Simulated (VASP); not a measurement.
# ZnBrF (R3m) in VASP: notebook

Runs on ZnBrF. Level: PBEsol. Tasks: single point, relaxation of cell and atoms.

Everything below comes from runs of VASP 6.6.1. Logs are shortened: lines on timing, memory, paths and dates and some standing lists are left out, and cuts for length are marked.

## Step 1: The cell of the first run

Symmetry: R3m, No. 160, trigonal system. Conventional cell: a = 3.468 Å, b = 3.468 Å, c = 15.976 Å, α = 90.00°, β = 90.00°, γ = 120.00°. Within 2.9 Å of Zn (site symmetry 3m) lie 3 F at 2.18 Å and 3 Br at 2.52 Å. Br (site symmetry 3m) has 3 Zn at 2.52 Å and 3 F at 3.12 Å within 3.3 Å. Within 2.9 Å of F (site symmetry 3m) lie 3 Zn at 2.18 Å.

## Step 2: Single point, PBEsol

File INCAR:

```
PREC = Accurate
ENCUT = 520
EDIFF = 1E-6
ISMEAR = 0
SIGMA = 0.02
LREAL = F
LASPH = T
NELM = 100
ALGO = Normal
ISIF = 2
LWAVE = F
LCHARG = T
GGA = PS
LELF = T
LVHAR = T
NBANDS = 20
```

File KPOINTS:

```
regular mesh
0
Gamma
  9 9 9
```

File POSCAR:

```
ZnBrF
1.0
    1.7337886869      1.0010033651      5.3253784568
   -1.7337886869      1.0010033651      5.3253784568
    0.0000000000     -2.0020067302      5.3253784568
Zn Br F
1 1 1
Direct
   -0.0142560707     -0.0142560707     -0.0142560707
    0.7485795717      0.7485795717      0.7485795717
    0.2656764991      0.2656764991      0.2656764991
```

Potentials or basis: VASP PAW PBE potentials, release 64 (Zn, Br, F).

On the command line:

```
$ cat potpaw_PBE.64/Zn/POTCAR potpaw_PBE.64/Br/POTCAR potpaw_PBE.64/F/POTCAR > POTCAR
$ mpirun -np 1 vasp_std > vasp.out
```

OUTCAR:

```text
PREC = Accurate
   ENCUT = 520
   EDIFF = 1E-6
   ISMEAR = 0
   LREAL = F
   LASPH = T
   NELM = 100
   ISIF = 2
   GGA = PS

 ion  position               nearest neighbor table
   1  0.986  0.986  0.986-   3 2.18   3 2.18   3 2.18   2 2.52   2 2.52   2 2.52
   2  0.749  0.749  0.749-   1 2.52   1 2.52   1 2.52
   3  0.266  0.266  0.266-   1 2.18   1 2.18   1 2.18

  LATTYP: Found a trigonal (rhomboedric) cell.
 ALAT       =     5.6892606423
 COS(alpha) =     0.8142577662

  Lattice vectors:

 A1 = (   1.7337886869,   1.0010033651,   5.3253784568)
 A2 = (  -1.7337886869,   1.0010033651,   5.3253784568)
 A3 = (   0.0000000000,  -2.0020067302,   5.3253784568)

Analysis of symmetry for initial positions (statically):
=====================================================================
 Subroutine PRICEL returns:
 Original cell was already a primitive cell.

 Routine SETGRP: Setting up the symmetry group for a
 trigonal (rhombohedral) supercell.

 Subroutine GETGRP returns: Found  6 space group operations
 (whereof  6 operations were pure point group operations)
 out of a pool of 12 trial point group operations.

The static configuration has the point symmetry C_3v.

Analysis of symmetry for dynamics (positions and initial velocities):
=====================================================================
 Subroutine PRICEL returns:
 Original cell was already a primitive cell.

 Routine SETGRP: Setting up the symmetry group for a
 trigonal (rhombohedral) supercell.

 Subroutine GETGRP returns: Found  6 space group operations
 (whereof  6 operations were pure point group operations)
 out of a pool of 12 trial point group operations.

The dynamic configuration has the point symmetry C_3v.

 Subroutine INISYM returns: Found  6 space group operations
 (whereof  6 operations are pure point group operations),
 and found     1 'primitive' translations

----------------------------------------------------------------------------------------

                                     Primitive cell

  volume of cell :      55.4541

  direct lattice vectors                    reciprocal lattice vectors
     1.733788687  1.001003365  5.325378457     0.288385778  0.166499607  0.062593360
    -1.733788687  1.001003365  5.325378457    -0.288385778  0.166499607  0.062593360
     0.000000000 -2.002006730  5.325378457     0.000000000 -0.332999214  0.062593360

  length of vectors
     5.689260642  5.689260642  5.689260642     0.338830939  0.338830939  0.338830939

  position of ions in fractional coordinates (direct lattice)
     0.985743929  0.985743929  0.985743929
     0.748579572  0.748579572  0.748579572
     0.265676499  0.265676499  0.265676499

  ion indices of the primitive-cell ions
   primitive index   ion index
                 1           1
                 2           2
                 3           3

----------------------------------------------------------------------------------------

 KPOINTS: regular mesh

Automatic generation of k-mesh.
 Grid dimensions read from file:
 generate k-points for:    9    9    9

 Generating k-lattice:

  Cartesian coordinates                     Fractional coordinates (reciprocal lattice)
     0.032042864  0.018499956  0.006954818     0.111111111 -0.000000000 -0.000000000
    -0.032042864  0.018499956  0.006954818    -0.000000000  0.111111111 -0.000000000
     0.000000000 -0.036999913  0.006954818    -0.000000000 -0.000000000  0.111111111

  Length of vectors
     0.037647882  0.037647882  0.037647882

  Shift w.r.t. Gamma in fractional coordinates (k-lattice)
     0.000000000  0.000000000  0.000000000

 Subroutine IBZKPT returns following result:
 ===========================================

 Found     85 irreducible k-points:

 Following reciprocal coordinates:
            Coordinates               Weight
  0.000000  0.000000  0.000000      1.000000
  0.111111  0.000000 -0.000000      6.000000
  0.222222  0.000000 -0.000000      6.000000
  0.333333  0.000000 -0.000000      6.000000
  0.444444  0.000000 -0.000000      6.000000
  0.111111  0.111111 -0.000000      6.000000
[... 16 lines left out ...]
 -0.333333  0.333333  0.000000      6.000000
  0.444444  0.444444 -0.000000      6.000000
 [... further k-points ...]
   k-points           NKPTS =     85   k-points in BZ     NKDIM =     85   number of bands    NBANDS=     20
   number of dos      NEDOS =    301   number of ions     NIONS =      3
   total plane-waves  NPLWV =  74088
   dimension x,y,z NGX =    42 NGY =   42 NGZ =   42
   dimension x,y,z NGXF=    84 NGYF=   84 NGZF=   84
   ions per type =               1   1   1
   NGX,Y,Z   is equivalent  to a cutoff of  12.27, 12.27, 12.27 a.u.
   NGXF,Y,Z  is equivalent  to a cutoff of  24.55, 24.55, 24.55 a.u.
 SYSTEM =  unknown system
   PREC   = accura    normal or accurate (medium, high low for compatibility)
   ISTART =      0    job   : 0-new  1-cont  2-samecut
   ICHARG =      2    charge: 1-file 2-atom 10-const
   ISPIN  =      1    spin polarized calculation?
   LNONCOLLINEAR =      F non collinear calculations
   LSORBIT =      F    spin-orbit coupling
   LASPH  =      T    aspherical Exc in radial PAW
   ENCUT  =  520.0 eV  38.22 Ry    6.18 a.u.  10.58 10.58 10.58*2*pi/ulx,y,z
   NELM   =    100;   NELMIN=  2; NELMDL= -5     # of ELM steps
   EDIFF  = 0.1E-05   stopping-criterion for ELM
   LREAL  =      F    real-space projection
   EDIFFG = 0.1E-04   stopping-criterion for IOM
   NSW    =      0    number of steps for IOM
   IBRION =     -1    ionic relax: 0-MD 1-quasi-New 2-CG
   NFREE  =      0    steps in history (QN), initial steepest desc. (CG)
   ISIF   =      2    stress and relaxation
   ISYM   =      2    0-nonsym 1-usesym 2-fastsym
   POTIM  = 0.5000    time-step for ionic-motion
   TEBEG  =    0.0;   TEEND  =   0.0 temperature during run
   PSTRESS=    0.0 pullay stress
   NELECT =      26.0000    total number of electrons
   NUPDOWN=      -1.0000    fix difference up-down
   EMIN   =  10.00;   EMAX   =-10.00  energy-range for DOS
   EFERMI =   0.00;   METHOD = LEGACY
   ISMEAR =     0;   SIGMA  =   0.02  broadening in eV -4-tet -1-fermi 0-gaus
   EFERMI_NEDOS =   21; number of points for ismear=-14 and -15
   IALGO  =     38    algorithm
   IMIX   =      4    mixing-type and parameters
     AMIX     =   0.40;   BMIX     =  1.00
     AMIX_MAG =   1.60;   BMIX_MAG =  1.00
  volume/ion in A,a.u.               =      18.48       124.74
  Fermi-wavevector in a.u.,A,eV,Ry     =   1.271808  2.403368 22.007355  1.617495
  Thomas-Fermi vector in A             =   2.404721
   LORBIT       =      0    0 simple, 1 ext, 2 COOP (PROOUT), +10 PAW based schemes
   GGA     = PS    functional components
   LHFCALC =     F    Hartree Fock is set to
   AEXX    =    0.0000 exact exchange contribution
   IVDW    =     0    specifies the selected vdW correction
   LEPSILON=     F    determine dielectric tensor
   LRPA    =     F    only Hartree local field effects (RPA)
 non-spin polarized calculation
 Gauss-broadening in eV      SIGMA  =   0.02
  energy-cutoff  :      520.00
  volume of cell :       55.45
 maximum number of plane-waves:      1521
   NGX = 21   NGY = 21   NGZ = 21

 number of electron      26.0000005 magnetization

 Free energy of the ion-electron system (eV)
  ---------------------------------------------------
  ext. energy  EPLUGINS =         0.00000000
  ---------------------------------------------------
  free energy    TOTEN  =        -9.53734602 eV

  energy without entropy =       -9.53734602  energy(sigma->0) =       -9.53734602

 E-fermi :   0.7429     XC(G=0):  -9.5228

 val. band max:        0.6606191805   @ k =   0.0000   0.0000   0.0000
 cond. band min:       2.2944529278   @ k =   0.0000   0.0000   0.0000
 fundamental gap:      1.6338337473
 Fermi energy:         0.7428673517

 k-point     1 :       0.0000    0.0000    0.0000
  band No.  band energies     occupation
      1     -21.7182      2.00000
      2     -14.1654      2.00000
      3      -5.6385      2.00000
      4      -5.6385      2.00000
      5      -5.5720      2.00000
      6      -4.9020      2.00000
[... 12 lines left out ...]
     19      13.4081      0.00000
     20      13.4081      0.00000

 k-point     2 :       0.1111    0.0000   -0.0000
  band No.  band energies     occupation
      1     -21.7045      2.00000
      2     -14.0832      2.00000
      3      -5.6678      2.00000
      4      -5.6047      2.00000
      5      -5.4595      2.00000
      6      -4.9224      2.00000
[... 12 lines left out ...]
     19      12.9526      0.00000
     20      13.4298      0.00000

 k-point     3 :       0.2222    0.0000   -0.0000
  band No.  band energies     occupation
      1     -21.6697      2.00000
      2     -13.8607      2.00000
      3      -5.6384      2.00000
      4      -5.5224      2.00000
      5      -5.2778      2.00000
      6      -4.9885      2.00000
[... 12 lines left out ...]
     19      12.4870      0.00000
     20      13.9241      0.00000

 k-point     4 :       0.3333    0.0000   -0.0000
  band No.  band energies     occupation
      1     -21.6300      2.00000
      2     -13.5767      2.00000
      3      -5.5828      2.00000
      4      -5.4454      2.00000
      5      -5.2062      2.00000
      6      -5.0127      2.00000
[... 12 lines left out ...]
     19      12.5883      0.00000
     20      13.6416      0.00000

 k-point     5 :       0.4444    0.0000   -0.0000
  band No.  band energies     occupation
      1     -21.6040      2.00000
      2     -13.3684      2.00000
      3      -5.6870      2.00000
      4      -5.4136      2.00000
      5      -5.1651      2.00000
      6      -4.9038      2.00000
[... 12 lines left out ...]
     19      12.6355      0.00000
     20      14.2124      0.00000
[... 353 lines left out ...]
      6      -4.9670      2.00000
[... 12 lines left out ...]
     19      12.9549      0.00000
     20      13.7921      0.00000

 k-point    22 :      -0.4444    0.3333    0.0000
  band No.  band energies     occupation
      1     -21.5930      2.00000
      2     -13.2662      2.00000
      3      -5.5242      2.00000
      4      -5.3793      2.00000
      5      -5.1245      2.00000
      6      -4.9575      2.00000
[... 12 lines left out ...]
     19      12.5456      0.00000
     20      13.3234      0.00000

 k-point    23 :      -0.3333    0.3333    0.0000
  band No.  band energies     occupation
      1     -21.5864      2.00000
      2     -13.2081      2.00000
      3      -5.4124      2.00000
      4      -5.3511      2.00000
      5      -4.9979      2.00000
      6      -4.9593      2.00000
[... 12 lines left out ...]
     19      11.9032      0.00000
     20      13.4051      0.00000

 k-point    24 :       0.4444    0.4444   -0.0000
  band No.  band energies     occupation
      1     -21.6039      2.00000
      2     -13.3577      2.00000
      3      -5.7942      2.00000
      4      -5.4016      2.00000
      5      -5.1175      2.00000
      6      -4.9102      2.00000
[... 12 lines left out ...]
     19      13.4835      0.00000
     20      14.2128      0.00000

 [... further k-points ...]

------------------------ aborting loop because EDIFF is reached ----------------------------------------

  FORCE on cell =-STRESS in cart. coord.  units (eV):
  Direction    XX          YY          ZZ          XY          YZ          ZX
  --------------------------------------------------------------------------------------
  -------------------------------------------------------------------------------------
  Total        0.0837910      0.0837910      0.0296030     -0.0000000      0.0000000     -0.0000000
  in kB        2.4208859      2.4208859      0.8552895     -0.0000000      0.0000000     -0.0000000
  external PRESSURE =       1.8990204 kB  Pullay stress =       0.0000000 kB

 VOLUME and BASIS-vectors are now :
 -----------------------------------------------------------------------------
  energy-cutoff  :      520.00
  volume of cell :       55.45
      direct lattice vectors                 reciprocal lattice vectors
     1.733788687  1.001003365  5.325378457     0.288385778  0.166499607  0.062593360
    -1.733788687  1.001003365  5.325378457    -0.288385778  0.166499607  0.062593360
     0.000000000 -2.002006730  5.325378457     0.000000000 -0.332999214  0.062593360

 POSITION                                       TOTAL-FORCE (eV/Angst)
 -----------------------------------------------------------------------------------
      0.00000      0.00000     15.74838         0.000000     -0.000000      0.006415
      0.00000      0.00000     11.95941         0.000000      0.000000      0.025230
      0.00000      0.00000      4.24448         0.000000     -0.000000     -0.031645
 -----------------------------------------------------------------------------------
    total drift:                               -0.000000     -0.000000      0.000027

  FREE ENERGIE OF THE ION-ELECTRON SYSTEM (eV)
  ---------------------------------------------------
  free  energy   TOTEN  =        -9.5373460181 eV

  energy  without entropy=       -9.5373460180  energy(sigma->0) =       -9.53734602
```

Wall time 2.4 min (1 thread of Intel Xeon Platinum 8559C (Emerald Rapids), shared host); peak memory 0.31 GiB.

Results:

| Item | Value |
| --- | --- |
| Free energy | -9.5373 eV |
| Pressure | 0.2 GPa |
| Largest force | 0.032 eV/Å |
| Band gap on the k mesh | 1.63 eV |

Forces in eV/Å, atoms in the order of the input:
```
Zn   0.000  0.000  0.006
Br   0.000  0.000  0.025
F    0.000  0.000 -0.032
```

Stress tensor (GPa, compression positive):
```
0.24 0.00 0.00
0.00 0.24 0.00
0.00 0.00 0.09
```

Caveat: the PAW data sets were made with another functional, which shifts forces and pressure a little; an odd mesh through Γ misses points on the zone boundary, where band edges can lie.

(Part 1 of 2 ends here.)
